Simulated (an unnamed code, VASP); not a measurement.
Two plane-wave programs on MgZn7O8

File POSCAR:

```
MgZn7O8
1.0
    6.4903883133      0.0000000000      0.0000000000
   -3.2451941567      5.6208411598      0.0000000000
    0.0000000000      0.0000000000      5.2022117000
Mg Zn O
1 7 8
Direct
    0.0000000000      0.0000000000      0.4993885500
    0.4992161450      0.9984322900      0.4976126900
    0.1667224200      0.8332775800      0.0002922300
    0.6665551600      0.8332775800      0.0002922300
    0.0015677100      0.5007838550      0.4976126900
    0.4992161450      0.5007838550      0.4976126900
    0.1667224200      0.3334448400      0.0002922300
    0.6666666667      0.3333333333      0.9983388700
    0.0000000000      0.0000000000      0.8786582600
    0.6666666667      0.3333333333      0.3800683800
    0.0003723800      0.5001861900      0.8795683200
    0.4998138100      0.5001861900      0.8795683200
    0.4998138100      0.9996276200      0.8795683200
    0.1656674800      0.8343325200      0.3810435200
    0.6686650400      0.8343325200      0.3810435200
    0.1656674800      0.3313349600      0.3810435200
```

The input INCAR.step1:

```
PREC = Accurate ; ENCUT = 520
ISMEAR = -1 ; SIGMA = 0.02
LREAL = Auto ; LASPH = T
NELM = 100 ; NBANDS = 81
GGA = PE ; ALGO = Normal
EDIFF = 1E-4 ; LWAVE = T
LCHARG = F
```

INCAR.step2

```
PREC = Accurate ; ENCUT = 520
EDIFF = 1E-8 ; ISMEAR = -1
SIGMA = 0.02 ; LREAL = Auto
LASPH = T ; NELM = 100
ALGO = Normal ; ISIF = 2
LWAVE = F ; LCHARG = F
METAGGA = R2SCAN ; LMIXTAU = T
LEFG = T ; NBANDS = 81
ISTART = 1
```

The input KPOINTS:

```
Automatic mesh
0
Gamma
  4 4 5
```

Input for the unnamed code:

```yaml
crystal:
  lattice:
    - [6.4903883133, 0.0, 0.0]
    - [-3.2451941567, 5.6208411598, 0.0]
    - [0.0, 0.0, 5.2022117]
  atoms:
    - { symbol: Mg, position: [0.0, 0.0, 0.49938855] }
    - { symbol: Zn, position: [0.499216145, 0.99843229, 0.49761269] }
    - { symbol: Zn, position: [0.16672242, 0.83327758, 0.00029223] }
    - { symbol: Zn, position: [0.66655516, 0.83327758, 0.00029223] }
    - { symbol: Zn, position: [0.00156771, 0.500783855, 0.49761269] }
    - { symbol: Zn, position: [0.499216145, 0.500783855, 0.49761269] }
    - { symbol: Zn, position: [0.16672242, 0.33344484, 0.00029223] }
    - { symbol: Zn, position: [0.6666666667, 0.3333333333, 0.99833887] }
    - { symbol: O, position: [0.0, 0.0, 0.87865826] }
    - { symbol: O, position: [0.6666666667, 0.3333333333, 0.38006838] }
    - { symbol: O, position: [0.00037238, 0.50018619, 0.87956832] }
    - { symbol: O, position: [0.49981381, 0.50018619, 0.87956832] }
    - { symbol: O, position: [0.49981381, 0.99962762, 0.87956832] }
    - { symbol: O, position: [0.16566748, 0.83433252, 0.38104352] }
    - { symbol: O, position: [0.66866504, 0.83433252, 0.38104352] }
    - { symbol: O, position: [0.16566748, 0.33133496, 0.38104352] }
kpoints:
  mp_grid: { grid: [4, 4, 5] }
scf:
  occupations: { method: fermi_dirac, width: 0.02 }
hamiltonian:
  xc: r2scan
  pseudopotentials: { kind: paw, frozen_core: stored }
output:
  forces: true
  stress: true
  populations: true
  efg: { quadrupole_moments_barn: { Mg: 0.1994, Zn: 0.122, O: -0.02558 } }
```

Alike in both runs: task electric field gradients; functional r2SCAN; k mesh 4 × 4 × 5; occupations fermi-dirac, width 0.02 eV; no spin polarisation.

|  | VASP | unnamed code |
| --- | --- | --- |
| version | VASP 6.6.1 | unnamed code |
| potentials or method | VASP PAW PBE potentials, release 64 (Mg, Zn, O) | plane-wave PAW, scalar-relativistic |
| plane-wave cutoff (eV) | 520 | 500 |
| valence electrons in the cell | 134 | 142 |

```csv
,VASP,unnamed code,unnamed code less VASP
gap on the k mesh at the Fermi level (eV),1.53,1.54,+0.008
pressure (GPa),0.1,-0.7,-0.83
"traceless stress, the component that is largest in VASP (GPa)",0.16,0.09,-0.070
rms of the force components (eV/Å),0.016,0.011,-0.0049
size of Vzz on the site where it differs most (V/Å²),34.5,33.9,-0.58
```

VASP's potentials were made for PBE, not for r2SCAN. Atom by atom the forces differ by 0.024 eV/Å (rms over components). VASP's potentials hold 134 valence electrons a cell and the unnamed code's 142, so a difference there can come from the potentials and not from the codes.

Run times:

- unnamed code: 32 s of wall time on 1 thread of an Intel Xeon 6975P-C (Granite Rapids), started by `dft run input.yaml --threads 1 --pin off --max-ram 3072MiB --backend cpu --events-out ev --progress --plain --runs-dir out`.

Each run was timed once on a host shared with other jobs, which can slow it. A run may also have computed things that aren't shown. The unnamed code was a development build.
